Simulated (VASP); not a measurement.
Here is a VASP 6.6.1 calculation.

File INCAR:

```
SYSTEM = Fe
PREC     = Accurate       ! precision mode
ENCUT    = 520            ! plane-wave cutoff, eV
EDIFF    = 1E-7           ! SCF threshold, eV
ISMEAR   = -1             ! smearing method
SIGMA    = 0.08           ! smearing width, eV
LREAL    = .FALSE.        ! projectors in reciprocal space
LASPH    = .TRUE.         ! aspherical terms in the spheres
NELM     = 100            ! most SCF steps
ALGO     = Normal         ! electronic algorithm
ISIF     = 2              ! what is computed and relaxed
LWAVE    = .FALSE.        ! write WAVECAR
LCHARG   = .FALSE.        ! write CHGCAR
GGA      = PE             ! functional
NBANDS   = 15             ! bands
```

Contents of KPOINTS:

```
Automatic mesh
0
G
  17 17 10
  0 0 0
```

The input POSCAR:

```
Fe
1.0
    2.3844669570      0.0000000000      0.0000000000
   -1.1922334785      2.0650089592      0.0000000000
    0.0000000000      0.0000000000      3.7635056374
Fe
2
Direct
    0.3333333333      0.6666666667      0.2500000000
    0.6666666667      0.3333333333      0.7500000000
```

Potentials or basis: VASP PAW PBE potentials, release 64 (Fe).

Launch:

```sh
$ cat potpaw_PBE.64/Fe/POTCAR > POTCAR
$ mpirun -np 1 vasp_std > vasp.out
```

(1) What does it give for the pressure?

(2) Estimate the band gap on the k mesh.

Answers

(1) 33.9 GPa.

(2) zero (band 8 reaches 9.01 eV, above the bottom of band 9 at 6.91 eV).

Caveat: the run has no spin polarisation.

Time and hardware: the PBE single point behind this (2 atoms in its input) took 30 s on one MPI rank of Intel Xeon Platinum 8488C (Sapphire Rapids). The host was shared with other jobs.
